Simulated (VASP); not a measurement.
# Au (Fm-3m) in VASP: further runs

The runs below take Au through single point, with PBE.

All numbers are computed with VASP 6.6.1; they aren't measurements. Logs are shortened: lines on timing, memory, paths and dates and some standing lists are left out, and cuts for length are marked.

### 1 The cell of the first run

It takes space group Fm-3m (No. 225, cubic). Conventional cell: a = 4.070 Å, b = 4.070 Å, c = 4.070 Å, α = 90.00°, β = 90.00°, γ = 90.00°. Within 3.8 Å of Au (site symmetry m-3m) lie 12 Au at 2.88 Å.

### 2 Single point, PBE

INCAR reads:

```
PREC = Accurate
ENCUT = 500
EDIFF = 1E-6
ISMEAR = 0
SIGMA = 0.1
LREAL = False
LASPH = True
NELM = 120
ALGO = Normal
ISIF = 2
LWAVE = False
LCHARG = True
GGA = PE
LELF = True
LVHAR = True
NBANDS = 12
GGA_COMPAT = False
```

KPOINTS reads:

```
regular mesh
0
Gamma
  28 28 28
```

POSCAR reads:

```
Au
1.0
    0.0000000000      2.0350000000      2.0350000000
    2.0350000000      0.0000000000      2.0350000000
    2.0350000000      2.0350000000      0.0000000000
Au
1
Direct
    0.0000000000      0.0000000000      0.0000000000
```

Potentials or basis: VASP PAW PBE potentials, release 64 (Au).

On the command line:

```sh
$ cat potpaw_PBE.64/Au/POTCAR > POTCAR
$ mpirun -np 1 vasp_std > vasp.out
```

OUTCAR:

```text
PREC = Accurate
   ENCUT = 500
   EDIFF = 1E-6
   ISMEAR = 0
   LREAL = False
   LASPH = True
   NELM = 120
   ISIF = 2
   GGA = PE

 ion  position               nearest neighbor table
   1  0.000  0.000  0.000-

  LATTYP: Found a face centered cubic cell.
 ALAT       =     4.0700000000

  Lattice vectors:

 A1 = (   0.0000000000,   2.0350000000,   2.0350000000)
 A2 = (   2.0350000000,   0.0000000000,   2.0350000000)
 A3 = (   2.0350000000,   2.0350000000,   0.0000000000)

Analysis of symmetry for initial positions (statically):
=====================================================================
 Subroutine PRICEL returns:
 Original cell was already a primitive cell.

 Routine SETGRP: Setting up the symmetry group for a
 face centered cubic supercell.

 Subroutine GETGRP returns: Found 48 space group operations
 (whereof 48 operations were pure point group operations)
 out of a pool of 48 trial point group operations.

The static configuration has the point symmetry O_h .

Analysis of symmetry for dynamics (positions and initial velocities):
=====================================================================
 Subroutine PRICEL returns:
 Original cell was already a primitive cell.

 Routine SETGRP: Setting up the symmetry group for a
 face centered cubic supercell.

 Subroutine GETGRP returns: Found 48 space group operations
 (whereof 48 operations were pure point group operations)
 out of a pool of 48 trial point group operations.

The dynamic configuration has the point symmetry O_h .

 Subroutine INISYM returns: Found 48 space group operations
 (whereof 48 operations are pure point group operations),
 and found     1 'primitive' translations

----------------------------------------------------------------------------------------

                                     Primitive cell

  volume of cell :      16.8548

  direct lattice vectors                    reciprocal lattice vectors
     0.000000000  2.035000000  2.035000000    -0.245700246  0.245700246  0.245700246
     2.035000000  0.000000000  2.035000000     0.245700246 -0.245700246  0.245700246
     2.035000000  2.035000000  0.000000000     0.245700246  0.245700246 -0.245700246

  length of vectors
     2.877924599  2.877924599  2.877924599     0.425565309  0.425565309  0.425565309

  position of ions in fractional coordinates (direct lattice)
     0.000000000  0.000000000  0.000000000

  ion indices of the primitive-cell ions
   primitive index   ion index
                 1           1

----------------------------------------------------------------------------------------

 KPOINTS: regular mesh

Automatic generation of k-mesh.
 Grid dimensions read from file:
 generate k-points for:   28   28   28

 Generating k-lattice:

  Cartesian coordinates                     Fractional coordinates (reciprocal lattice)
    -0.008775009  0.008775009  0.008775009     0.035714286  0.000000000  0.000000000
     0.008775009 -0.008775009  0.008775009     0.000000000  0.035714286  0.000000000
     0.008775009  0.008775009 -0.008775009     0.000000000  0.000000000  0.035714286

  Length of vectors
     0.015198761  0.015198761  0.015198761

  Shift w.r.t. Gamma in fractional coordinates (k-lattice)
     0.000000000  0.000000000  0.000000000

 Subroutine IBZKPT returns following result:
 ===========================================

 Found    624 irreducible k-points:

 Following reciprocal coordinates:
            Coordinates               Weight
  0.000000  0.000000  0.000000      1.000000
  0.035714  0.000000  0.000000      8.000000
  0.071429  0.000000  0.000000      8.000000
  0.107143  0.000000  0.000000      8.000000
  0.142857  0.000000  0.000000      8.000000
  0.178571  0.000000  0.000000      8.000000
[... 16 lines left out ...]
  0.285714  0.035714  0.000000     24.000000
  0.321429  0.035714  0.000000     24.000000
 [... further k-points ...]
   k-points           NKPTS =    624   k-points in BZ     NKDIM =    624   number of bands    NBANDS=     12
   number of dos      NEDOS =    301   number of ions     NIONS =      1
   total plane-waves  NPLWV =  13824
   dimension x,y,z NGX =    24 NGY =   24 NGZ =   24
   dimension x,y,z NGXF=    48 NGYF=   48 NGZF=   48
   ions per type =               1
   NGX,Y,Z   is equivalent  to a cutoff of  13.86, 13.86, 13.86 a.u.
   NGXF,Y,Z  is equivalent  to a cutoff of  27.73, 27.73, 27.73 a.u.
 SYSTEM =  unknown system
   PREC   = accura    normal or accurate (medium, high low for compatibility)
   ISTART =      0    job   : 0-new  1-cont  2-samecut
   ICHARG =      2    charge: 1-file 2-atom 10-const
   ISPIN  =      1    spin polarized calculation?
   LNONCOLLINEAR =      F non collinear calculations
   LSORBIT =      F    spin-orbit coupling
   LASPH  =      T    aspherical Exc in radial PAW
   ENCUT  =  500.0 eV  36.75 Ry    6.06 a.u.   5.25  5.25  5.25*2*pi/ulx,y,z
   NELM   =    120;   NELMIN=  2; NELMDL= -5     # of ELM steps
   EDIFF  = 0.1E-05   stopping-criterion for ELM
   LREAL  =      F    real-space projection
   EDIFFG = 0.1E-04   stopping-criterion for IOM
   NSW    =      0    number of steps for IOM
   IBRION =     -1    ionic relax: 0-MD 1-quasi-New 2-CG
   NFREE  =      0    steps in history (QN), initial steepest desc. (CG)
   ISIF   =      2    stress and relaxation
   ISYM   =      2    0-nonsym 1-usesym 2-fastsym
   POTIM  = 0.5000    time-step for ionic-motion
   TEBEG  =    0.0;   TEEND  =   0.0 temperature during run
   PSTRESS=    0.0 pullay stress
   NELECT =      11.0000    total number of electrons
   NUPDOWN=      -1.0000    fix difference up-down
   EMIN   =  10.00;   EMAX   =-10.00  energy-range for DOS
   EFERMI =   0.00;   METHOD = LEGACY
   ISMEAR =     0;   SIGMA  =   0.10  broadening in eV -4-tet -1-fermi 0-gaus
   EFERMI_NEDOS =   21; number of points for ismear=-14 and -15
   IALGO  =     38    algorithm
   IMIX   =      4    mixing-type and parameters
     AMIX     =   0.40;   BMIX     =  1.00
     AMIX_MAG =   1.60;   BMIX_MAG =  1.00
  volume/ion in A,a.u.               =      16.85       113.74
  Fermi-wavevector in a.u.,A,eV,Ry     =   1.420032  2.683470 27.436005  2.016489
  Thomas-Fermi vector in A             =   2.540990
   LORBIT       =      0    0 simple, 1 ext, 2 COOP (PROOUT), +10 PAW based schemes
   GGA     = PE    functional components
   LHFCALC =     F    Hartree Fock is set to
   AEXX    =    0.0000 exact exchange contribution
   IVDW    =     0    specifies the selected vdW correction
   LEPSILON=     F    determine dielectric tensor
   LRPA    =     F    only Hartree local field effects (RPA)
 non-spin polarized calculation
 Gauss-broadening in eV      SIGMA  =   0.10
  energy-cutoff  :      500.00
  volume of cell :       16.85
 maximum number of plane-waves:       444
 NGX is ok and might be reduce to    24

 number of electron      10.9999999 magnetization

 Free energy of the ion-electron system (eV)
  ---------------------------------------------------
  ext. energy  EPLUGINS =         0.00000000
  ---------------------------------------------------
  free energy    TOTEN  =        -3.18824787 eV

  energy without entropy =       -3.18721298  energy(sigma->0) =       -3.18773043

 E-fermi :   9.6991     XC(G=0): -12.7832

 val. band max:        9.6940422146   @ k =   0.5000   0.3571   0.1429
 cond. band min:       9.7290807092   @ k =   0.5000   0.2143   0.0714
 fundamental gap:      0.0350384946
 Fermi energy:         9.6991052869

 k-point     1 :       0.0000    0.0000    0.0000
  band No.  band energies     occupation
      1      -0.3135      2.00000
      2       4.9080      2.00000
      3       4.9080      2.00000
      4       4.9080      2.00000
      5       6.4523      2.00000
      6       6.4523      2.00000
      7      24.1661      0.00000
      8      28.2304      0.00000
      9      28.2304      0.00000
     10      28.2304      0.00000
     11      33.1696      0.00000
     12      37.9338      0.00000

 k-point     2 :       0.0357    0.0000    0.0000
  band No.  band energies     occupation
      1      -0.2683      2.00000
      2       4.8925      2.00000
      3       4.9240      2.00000
      4       4.9240      2.00000
      5       6.4447      2.00000
      6       6.4447      2.00000
      7      24.2221      0.00000
      8      27.9125      0.00000
      9      28.2857      0.00000
     10      28.2857      0.00000
     11      33.4680      0.00000
     12      37.1736      0.00000

 k-point     3 :       0.0714    0.0000    0.0000
  band No.  band energies     occupation
      1      -0.1340      2.00000
      2       4.8490      2.00000
      3       4.9696      2.00000
      4       4.9696      2.00000
      5       6.4246      2.00000
      6       6.4246      2.00000
      7      24.3785      0.00000
      8      27.1336      0.00000
      9      28.4481      0.00000
     10      28.4481      0.00000
     11      34.0097      0.00000
     12      36.1802      0.00000
[... 286 lines left out ...]
 k-point    23 :       0.2857    0.0357    0.0000
  band No.  band energies     occupation
      1       1.7631      2.00000
      2       4.8515      2.00000
      3       5.1658      2.00000
      4       5.1947      2.00000
      5       6.6455      2.00000
      6       6.8678      2.00000
      7      19.9947      0.00000
      8      25.1207      0.00000
      9      28.6332      0.00000
     10      30.1739      0.00000
     11      31.4063      0.00000
     12      32.9694      0.00000

 k-point    24 :       0.3214    0.0357    0.0000
  band No.  band energies     occupation
      1       2.0206      2.00000
      2       5.0700      2.00000
      3       5.1388      2.00000
      4       5.2315      2.00000
      5       6.8808      2.00000
      6       7.0599      2.00000
      7      18.5711      0.00000
      8      24.7899      0.00000
      9      28.2331      0.00000
     10      29.4499      0.00000
     11      32.1696      0.00000
     12      33.1359      0.00000

 [... further k-points ...]

------------------------ aborting loop because EDIFF is reached ----------------------------------------

  FORCE on cell =-STRESS in cart. coord.  units (eV):
  Direction    XX          YY          ZZ          XY          YZ          ZX
  --------------------------------------------------------------------------------------
  -------------------------------------------------------------------------------------
  Total        1.1082180      1.1082180      1.1082180      0.0000000      0.0000000      0.0000000
  in kB      105.3446607    105.3446607    105.3446607      0.0000000      0.0000000      0.0000000
  external PRESSURE =     105.3446607 kB  Pullay stress =       0.0000000 kB

 VOLUME and BASIS-vectors are now :
 -----------------------------------------------------------------------------
  energy-cutoff  :      500.00
  volume of cell :       16.85
      direct lattice vectors                 reciprocal lattice vectors
     0.000000000  2.035000000  2.035000000    -0.245700246  0.245700246  0.245700246
     2.035000000  0.000000000  2.035000000     0.245700246 -0.245700246  0.245700246
     2.035000000  2.035000000  0.000000000     0.245700246  0.245700246 -0.245700246

 POSITION                                       TOTAL-FORCE (eV/Angst)
 -----------------------------------------------------------------------------------
      0.00000      0.00000      0.00000        -0.000000     -0.000000     -0.000000
 -----------------------------------------------------------------------------------
    total drift:                               -0.000000      0.000000     -0.000000

  FREE ENERGIE OF THE ION-ELECTRON SYSTEM (eV)
  ---------------------------------------------------
  free  energy   TOTEN  =        -3.1882478739 eV

  energy  without entropy=       -3.1872129800  energy(sigma->0) =       -3.18773043
```

Wall time 89 s (1 thread of Intel Xeon 8481C, shared host); peak memory 0.24 GiB.

Results:

| Quantity | Value |
| --- | --- |
| Free energy | -3.1882 eV |
| Pressure | 10.5 GPa |
| Band gap on the k mesh | zero (an odd number of electrons rules out a gap without spin polarisation) |

Caveat: the cell stands under pressure; spin-orbit coupling is left out, which moves the levels of the heavy elements.

### 3 Single point, PBE

INCAR reads:

```
PREC = Accurate
ENCUT = 500
EDIFF = 1E-6
ISMEAR = 0
SIGMA = 0.1
LREAL = F
LASPH = T
NELM = 120
ALGO = Normal
ISIF = 2
LWAVE = F
LCHARG = T
GGA = PE
LELF = T
LVHAR = T
NBANDS = 12
GGA_COMPAT = F
```

KPOINTS reads:

```
Automatic mesh
0
Gamma
  24 24 24
```

POSCAR is that of step 2.

Potentials or basis: VASP PAW PBE potentials, release 64 (Au).

On the command line:

```sh
$ cat potpaw_PBE.64/Au/POTCAR > POTCAR
$ mpirun -np 1 vasp_std > vasp.out
```

OUTCAR:

```text
PREC = Accurate
   ENCUT = 500
   EDIFF = 1E-6
   ISMEAR = 0
   LREAL = F
   LASPH = T
   NELM = 120
   ISIF = 2
   GGA = PE

 ion  position               nearest neighbor table
   1  0.000  0.000  0.000-

  LATTYP: Found a face centered cubic cell.
 ALAT       =     4.0700000000

  Lattice vectors:

 A1 = (   0.0000000000,   2.0350000000,   2.0350000000)
 A2 = (   2.0350000000,   0.0000000000,   2.0350000000)
 A3 = (   2.0350000000,   2.0350000000,   0.0000000000)

Analysis of symmetry for initial positions (statically):
=====================================================================
 Subroutine PRICEL returns:
 Original cell was already a primitive cell.

 Routine SETGRP: Setting up the symmetry group for a
 face centered cubic supercell.

 Subroutine GETGRP returns: Found 48 space group operations
 (whereof 48 operations were pure point group operations)
 out of a pool of 48 trial point group operations.

The static configuration has the point symmetry O_h .

Analysis of symmetry for dynamics (positions and initial velocities):
[... 165 lines left out ...]
 k-point     1 :       0.0000    0.0000    0.0000
  band No.  band energies     occupation
      1      -0.3136      2.00000
      2       4.9076      2.00000
      3       4.9076      2.00000
      4       4.9076      2.00000
      5       6.4521      2.00000
      6       6.4521      2.00000
      7      24.1658      0.00000
      8      28.2304      0.00000
      9      28.2304      0.00000
     10      28.2304      0.00000
     11      33.1694      0.00000
     12      37.9337      0.00000
[... 331 lines left out ...]
 k-point    24 :       0.4583    0.0417    0.0000
  band No.  band energies     occupation
      1       2.2901      2.00000
      2       4.8579      2.00000
      3       4.9340      2.00000
      4       7.1127      2.00000
      5       7.6478      2.00000
      6       8.4282      2.00000
      7      13.6742      0.00000
      8      23.7829      0.00000
      9      26.7793      0.00000
     10      27.0239      0.00000
     11      34.4954      0.00000
     12      34.7140      0.00000

 [... further k-points ...]

------------------------ aborting loop because EDIFF is reached ----------------------------------------

  FORCE on cell =-STRESS in cart. coord.  units (eV):
  Direction    XX          YY          ZZ          XY          YZ          ZX
  --------------------------------------------------------------------------------------
  -------------------------------------------------------------------------------------
  Total        1.1065359      1.1065359      1.1065359      0.0000000     -0.0000000     -0.0000000
  in kB      105.1847679    105.1847679    105.1847679      0.0000000     -0.0000000     -0.0000000
  external PRESSURE =     105.1847679 kB  Pullay stress =       0.0000000 kB

 VOLUME and BASIS-vectors are now :
 -----------------------------------------------------------------------------
  energy-cutoff  :      500.00
  volume of cell :       16.85
      direct lattice vectors                 reciprocal lattice vectors
     0.000000000  2.035000000  2.035000000    -0.245700246  0.245700246  0.245700246
     2.035000000  0.000000000  2.035000000     0.245700246 -0.245700246  0.245700246
     2.035000000  2.035000000  0.000000000     0.245700246  0.245700246 -0.245700246

 POSITION                                       TOTAL-FORCE (eV/Angst)
 -----------------------------------------------------------------------------------
      0.00000      0.00000      0.00000         0.000000      0.000000      0.000000
 -----------------------------------------------------------------------------------
    total drift:                                0.000000      0.000000     -0.000000

  FREE ENERGIE OF THE ION-ELECTRON SYSTEM (eV)
  ---------------------------------------------------
  free  energy   TOTEN  =        -3.1881194915 eV

  energy  without entropy=       -3.1867991939  energy(sigma->0) =       -3.18745934
```

Run time: 40 s. Hardware: 1 thread of Intel Xeon (Emerald Rapids), shared host; peak memory 0.21 GiB.

Results:

```
Free energy            : -3.1881 eV
Pressure               : 10.5 GPa
Band gap on the k mesh : zero (an odd number of electrons rules out a gap without spin polarisation)
```

Levels at points of the mesh, in eV from the Fermi level:
```tsv
k point	band 2	band 3	band 4	band 5	band 6	band 7	band 8	band 9	band 10	band 11
(0.00, 0.00, 0.00)	-4.75	-4.75	-4.75	-3.21	-3.21	14.51	18.57	18.57	18.57	23.51
(0.50, 0.00, 0.00)	-4.79	-4.79	-1.98	-1.98	-1.01	3.13	13.96	17.22	17.22	25.10
(0.50, 0.50, 0.00)	-6.85	-2.03	-1.65	-1.65	0.99	5.87	10.04	10.04	17.33	19.97
```

Caveat: the cell stands under pressure; spin-orbit coupling is left out, which moves the levels of the heavy elements.

[end of part 1 of 2]

The gap in the log of VASP goes by the Fermi energy; the results here count the filled bands.